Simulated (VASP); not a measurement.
# BaSi17N24 (a cell with a defect) in VASP: single point with PBEsol

Aim: the single point of BaSi17N24 (a cell with a defect) with PBEsol.

Everything below comes from runs of VASP 6.6.1. Logs are shortened: lines on timing, memory, paths and dates and some standing lists are left out, and cuts for length are marked.

### Step 1. The cell of the first run

The cell holds a defect, 42 atoms: a = 7.625 Å, b = 7.625 Å, c = 8.731 Å, α = 90.00°, β = 90.00°, γ = 120.00°.

### Step 2. Single point, PBEsol

Input file INCAR:

```
  ALGO = Normal
  EDIFF = 1E-6
  ENCUT = 520
  GGA = PS
  GGA_COMPAT = False
  ISIF = 2
  ISMEAR = -1
  ISYM = 0
  LASPH = True
  LCHARG = False
  LREAL = Auto
  LWAVE = False
  NBANDS = 126
  NELECT = 200.0
  NELM = 120
  PREC = Accurate
  SIGMA = 0.05
```

Input file KPOINTS:

```
Automatic mesh
0
Gamma
  1 1 1
  0.25 0.25 0.25
```

Input file POSCAR:

```
BaSi17N24
1.0
    7.6247150000      0.0000000000      0.0000000000
   -3.8123570000      6.6031970000      0.0000000000
    0.0000000000      0.0000000000      8.7312990000
Si Ba N
17 1 24
Direct
    0.1739470000      0.7675680000      0.0833330000
    0.1739470000      0.7675680000      0.4166670000
    0.1739470000      0.7675680000      0.7500000000
    0.2324320000      0.4063800000      0.0833330000
    0.2324320000      0.4063800000      0.7500000000
    0.5936200000      0.8260530000      0.0833330000
    0.5936200000      0.8260530000      0.4166670000
    0.5936200000      0.8260530000      0.7500000000
    0.8260530000      0.2324320000      0.2500000000
    0.8260530000      0.2324320000      0.5833330000
    0.8260530000      0.2324320000      0.9166670000
    0.7675680000      0.5936200000      0.2500000000
    0.7675680000      0.5936200000      0.5833330000
    0.7675680000      0.5936200000      0.9166670000
    0.4063800000      0.1739470000      0.2500000000
    0.4063800000      0.1739470000      0.5833330000
    0.4063800000      0.1739470000      0.9166670000
    0.2324320000      0.4063800000      0.4166670000
    0.3333330000      0.6666670000      0.0833330000
    0.3333330000      0.6666670000      0.4166670000
    0.3333330000      0.6666670000      0.7500000000
    0.6666670000      0.3333330000      0.2500000000
    0.6666670000      0.3333330000      0.5833330000
    0.6666670000      0.3333330000      0.9166670000
    0.3300000000      0.0296180000      0.0833330000
    0.3300000000      0.0296180000      0.4166670000
    0.3300000000      0.0296180000      0.7500000000
    0.9703820000      0.3003820000      0.0833330000
    0.9703820000      0.3003820000      0.4166670000
    0.9703820000      0.3003820000      0.7500000000
    0.6996180000      0.6700000000      0.0833330000
    0.6996180000      0.6700000000      0.4166670000
    0.6996180000      0.6700000000      0.7500000000
    0.6700000000      0.9703820000      0.2500000000
    0.6700000000      0.9703820000      0.5833330000
    0.6700000000      0.9703820000      0.9166670000
    0.0296180000      0.6996180000      0.2500000000
    0.0296180000      0.6996180000      0.5833330000
    0.0296180000      0.6996180000      0.9166670000
    0.3003820000      0.3300000000      0.2500000000
    0.3003820000      0.3300000000      0.5833330000
    0.3003820000      0.3300000000      0.9166670000
```

Potentials or basis: VASP PAW PBE potentials, release 64 (Si, Ba_sv, N).

Launch:

```sh
$ cat potpaw_PBE.64/Si/POTCAR potpaw_PBE.64/Ba_sv/POTCAR potpaw_PBE.64/N/POTCAR > POTCAR
$ mpirun -np 1 vasp_std > vasp.out
```

OUTCAR:

```text
EDIFF = 1E-6
   ENCUT = 520
   GGA = PS
   ISIF = 2
   ISMEAR = -1
   ISYM = 0
   LASPH = True
   LREAL = Auto
   NELECT = 200.0
   NELM = 120
   PREC = Accurate

 ion  position               nearest neighbor table
   1  0.174  0.768  0.083-  19 1.73  39 1.74  37 1.74  25 1.74   3 2.91   2 2.91   4 3.00   6 3.00
                            14 3.06  17 3.06  12 3.06  15 3.06
   2  0.174  0.768  0.417-  20 1.73  38 1.74  37 1.74  26 1.74   3 2.91   1 2.91  18 3.00   7 3.00
                            13 3.06  16 3.06  12 3.06  15 3.06
   3  0.174  0.768  0.750-  21 1.73  38 1.74  39 1.74  27 1.74   1 2.91   2 2.91   5 3.00   8 3.00
                            13 3.06  14 3.06  16 3.06  17 3.06
   4  0.232  0.406  0.083-  19 1.73  42 1.74  40 1.74  28 1.74   5 2.91  18 2.91   1 3.00   6 3.00
                            11 3.06   9 3.06  17 3.06  15 3.06
   5  0.232  0.406  0.750-  21 1.73  41 1.74  42 1.74  30 1.74   4 2.91  18 2.91   3 3.00   8 3.00
                            11 3.06  10 3.06  17 3.06  16 3.06
   6  0.594  0.826  0.083-  19 1.73  36 1.74  34 1.74  31 1.74   8 2.91   7 2.91   1 3.00   4 3.00
                            11 3.06   9 3.06  14 3.06  12 3.06
   7  0.594  0.826  0.417-  20 1.73  35 1.74  34 1.74  32 1.74   8 2.91   6 2.91   2 3.00  18 3.00
                            10 3.06   9 3.06  13 3.06  12 3.06
   8  0.594  0.826  0.750-  21 1.73  35 1.74  36 1.74  33 1.74   6 2.91   7 2.91   3 3.00   5 3.00
                            10 3.06  11 3.06  13 3.06  14 3.06
   9  0.826  0.232  0.250-  22 1.73  28 1.74  29 1.74  34 1.74  10 2.91  11 2.91  12 3.00  15 3.00
                             4 3.06  18 3.06   7 3.06   6 3.06
  10  0.826  0.232  0.583-  23 1.73  29 1.74  30 1.74  35 1.74   9 2.91  11 2.91  13 3.00  16 3.00
                            18 3.06   7 3.06   5 3.06   8 3.06
  11  0.826  0.232  0.917-  24 1.73  28 1.74  30 1.74  36 1.74   9 2.91  10 2.91  14 3.00  17 3.00
                             4 3.06   6 3.06   5 3.06   8 3.06
  12  0.768  0.594  0.250-  22 1.73  31 1.74  32 1.74  37 1.74  13 2.91  14 2.91   9 3.00  15 3.00
                             1 3.06   2 3.06   6 3.06   7 3.06  18 3.87
  13  0.768  0.594  0.583-  23 1.73  32 1.74  33 1.74  38 1.74  12 2.91  14 2.91  10 3.00  16 3.00
                             2 3.06   3 3.06   7 3.06   8 3.06  18 3.87
  14  0.768  0.594  0.917-  24 1.73  31 1.74  33 1.74  39 1.74  12 2.91  13 2.91  11 3.00  17 3.00
                             1 3.06   3 3.06   6 3.06   8 3.06
  15  0.406  0.174  0.250-  22 1.73  25 1.74  26 1.74  40 1.74  16 2.91  17 2.91   9 3.00  12 3.00
                             1 3.06   2 3.06   4 3.06  18 3.06
  16  0.406  0.174  0.583-  23 1.73  26 1.74  27 1.74  41 1.74  15 2.91  17 2.91  10 3.00  13 3.00
                             2 3.06   3 3.06  18 3.06   5 3.06
  17  0.406  0.174  0.917-  24 1.73  25 1.74  27 1.74  42 1.74  15 2.91  16 2.91  11 3.00  14 3.00
                             1 3.06   3 3.06   4 3.06   5 3.06
  18  0.232  0.406  0.417-  20 1.73  41 1.74  40 1.74  29 1.74   5 2.91   4 2.91   2 3.00   7 3.00
                            10 3.06   9 3.06  16 3.06  15 3.06  32 3.09  13 3.87  12 3.87
  19  0.333  0.667  0.083-   1 1.73   4 1.73   6 1.73
  20  0.333  0.667  0.417-   2 1.73  18 1.73   7 1.73
  21  0.333  0.667  0.750-   3 1.73   5 1.73   8 1.73
[... 198 lines left out ...]
   IMIX   =      4    mixing-type and parameters
     AMIX     =   0.40;   BMIX     =  1.00
     AMIX_MAG =   1.60;   BMIX_MAG =  1.00
  volume/ion in A,a.u.               =      10.47        70.63
  Fermi-wavevector in a.u.,A,eV,Ry     =   1.259117  2.379385 21.570328  1.585374
  Thomas-Fermi vector in A             =   2.392692
   LORBIT       =      0    0 simple, 1 ext, 2 COOP (PROOUT), +10 PAW based schemes
   GGA     = PS    functional components
   LHFCALC =     F    Hartree Fock is set to
   AEXX    =    0.0000 exact exchange contribution
   IVDW    =     0    specifies the selected vdW correction
   LEPSILON=     F    determine dielectric tensor
   LRPA    =     F    only Hartree local field effects (RPA)
 non-spin polarized calculation
  energy-cutoff  :      520.00
  volume of cell :      439.60
 maximum number of plane-waves:     11845
 NGX is ok and might be reduce to    60
   NGX = 29   NGY = 29   NGZ = 33

 number of electron     199.9999997 magnetization

 Free energy of the ion-electron system (eV)
  ---------------------------------------------------
  ext. energy  EPLUGINS =         0.00000000
  ---------------------------------------------------
  free energy    TOTEN  =      -309.89745747 eV

  energy without entropy =     -309.89745123  energy(sigma->0) =     -309.89745435

 E-fermi :  10.5392     XC(G=0): -11.1646

 val. band max:        9.9253737771   @ k =   0.5000  -0.2500   0.2500
 cond. band min:      11.1640114980   @ k =   0.5000  -0.2500   0.2500
 fundamental gap:      1.2386377209
 Fermi energy:        10.5391530932

 k-point     1 :       0.2500    0.2500    0.2500
  band No.  band energies     occupation
      1     -19.4187      2.00000
      2     -11.3147      2.00000
      3     -11.0396      2.00000
      4     -10.9958      2.00000
      5     -10.6911      2.00000
      6     -10.5766      2.00000
[... 679 lines left out ...]
    111      12.2625      0.00000
    112      12.4109      0.00000
 [bands above 112 left out]

------------------------ aborting loop because EDIFF is reached ----------------------------------------

  FORCE on cell =-STRESS in cart. coord.  units (eV):
  Direction    XX          YY          ZZ          XY          YZ          ZX
  --------------------------------------------------------------------------------------
  -------------------------------------------------------------------------------------
  Total       88.0199074     94.2894646     88.7016973     -1.2254312     -0.0018689      0.0013768
  in kB      320.8002954    343.6505331    323.2851699     -4.4662473     -0.0068115      0.0050178
  external PRESSURE =     329.2453328 kB  Pullay stress =       0.0000000 kB

 VOLUME and BASIS-vectors are now :
 -----------------------------------------------------------------------------
  energy-cutoff  :      520.00
  volume of cell :      439.60
      direct lattice vectors                 reciprocal lattice vectors
     7.624715000  0.000000000  0.000000000     0.131152443  0.075720887  0.000000000
    -3.812357000  6.603197000  0.000000000     0.000000000  0.151441794  0.000000000
     0.000000000  0.000000000  8.731299000     0.000000000  0.000000000  0.114530495

 POSITION                                       TOTAL-FORCE (eV/Angst)
 -----------------------------------------------------------------------------------
     -1.59995      5.06840      0.72761         0.481164      0.343730      0.248115
     -1.59995      5.06840      3.63804         1.738514      0.531235     -0.000690
     -1.59995      5.06840      6.54847         0.478593      0.345210     -0.247496
      0.22296      2.68341      0.72761         1.489984     -0.883315      1.044602
      0.22296      2.68341      6.54847         1.489981     -0.886364     -1.043966
      1.37697      5.45459      0.72761        -0.295395     -0.031134      0.555876
[... 34 lines left out ...]
      1.03225      2.17906      5.09325        11.445555     -7.175809     21.291982
      1.03225      2.17906      8.00369        -0.292512      0.127898     -0.000225
 -----------------------------------------------------------------------------------
    total drift:                               -0.000471     -0.001606      0.000562

  FREE ENERGIE OF THE ION-ELECTRON SYSTEM (eV)
  ---------------------------------------------------
  free  energy   TOTEN  =      -309.8974574668 eV

  energy  without entropy=     -309.8974512333  energy(sigma->0) =     -309.89745435
```

OSZICAR:

```text
N       E                     dE             d eps       ncg     rms          rms(c)
DAV:   1     0.106223559531E+04    0.10622E+04   -0.10088E+05  1528   0.148E+03
DAV:   2    -0.268947273409E+03   -0.13312E+04   -0.12873E+04  1884   0.316E+02
DAV:   3    -0.367150060427E+03   -0.98203E+02   -0.97537E+02  1896   0.883E+01
[... 10 lines left out ...]
DAV:  14    -0.309897397079E+03   -0.39597E-04   -0.52447E-04  1872   0.802E-02    0.609E-02
DAV:  15    -0.309897453571E+03   -0.56492E-04   -0.14817E-04  1720   0.356E-02    0.223E-02
DAV:  16    -0.309897451354E+03    0.22169E-05   -0.27018E-05  1840   0.160E-02    0.166E-02
DAV:  17    -0.309897455740E+03   -0.43859E-05   -0.67381E-06  1712   0.874E-03    0.649E-03
DAV:  18    -0.309897457333E+03   -0.15926E-05   -0.33359E-06  1504   0.508E-03    0.498E-03
DAV:  19    -0.309897457467E+03   -0.13425E-06   -0.92805E-07  1112   0.337E-03
   1 F= -.30989746E+03 E0= -.30989745E+03  d E =-.623354E-05
```

stdout:

```text
POSCAR found type information on POSCAR SiBaN
 POSCAR found :  3 types and      42 ions
 scaLAPACK will be used
 -----------------------------------------------------------------------------
|                                                                             |
|                                                                             |
|     You enforced a specific xc type in the INCAR file but a different       |
|     I HOPE YOU KNOW WHAT YOU ARE DOING!                                     |
|                                                                             |
 -----------------------------------------------------------------------------

 LDA part: xc-table for (Slater+PW92), standard interpolation
 POSCAR, INCAR and KPOINTS ok, starting setup
 FFT: planning ... GRIDC
 FFT: planning ... GRID_SOFT
 FFT: planning ... GRID
 WAVECAR not read
 entering main loop
 the old and the new charge density differ
 old charge density:   198.00000 new  200.00000
    0.893E+01
```

It took 25 min on 1 thread of Intel Xeon 8259CL, shared host; peak memory 0.67 GiB.

Results:

```yaml
Free_energy: -309.8975 eV
Largest_force: 25.681 eV/Å
```

Forces in eV/Å, atoms in the order of the input:
```
Si    0.481   0.344   0.248
Si    1.739   0.531  -0.001
Si    0.479   0.345  -0.247
Si    1.490  -0.883   1.045
Si    1.490  -0.886  -1.044
Si   -0.295  -0.031   0.556
Si   -1.869   0.139  -0.001
Si   -0.293  -0.030  -0.555
Si   -0.184  -0.183   2.020
Si   -0.187  -0.181  -2.020
Si    0.220   0.239  -0.001
Si   -0.076  -0.743   0.086
Si   -0.076  -0.746  -0.086
Si   -0.170  -0.204  -0.001
Si   -0.752   0.856  -0.514
Si   -0.749   0.858   0.515
Si   -0.678   0.330  -0.001
Ba    4.006  -1.118   0.000
N    -0.168   0.124  -0.213
N    -3.531  25.437   0.000
N    -0.168   0.124   0.213
N     0.014   0.508  -0.412
N     0.014   0.508   0.412
N     0.129   0.056   0.000
N     0.325  -1.001  -0.549
N    -0.634   0.862   0.000
N     0.325  -1.001   0.549
N    -0.357   0.055  -0.460
N   -23.295 -10.262   0.000
N    -0.357   0.055   0.460
N     0.179   0.256  -0.323
N     0.357   0.217   0.000
N     0.179   0.256   0.323
N     0.354  -0.188  -1.073
N     0.354  -0.188   1.073
N     0.082  -0.002   0.000
N    -0.346  -0.028  -0.350
N    -0.346  -0.028   0.350
N    -0.286  -0.170   0.000
N    11.446  -7.176 -21.292
N    11.446  -7.176  21.292
N    -0.293   0.128   0.000
```

Caveat: the k points lie up to 0.95 Å⁻¹ apart; the cell carries a net charge on a neutralising background, which shifts energy and pressure; the cell is charged against a uniform background, so pressure and absolute levels hang on convention; the PAW data sets were made with another functional, which shifts forces and pressure a little; spin-orbit coupling is left out, which moves the levels of the heavy elements.
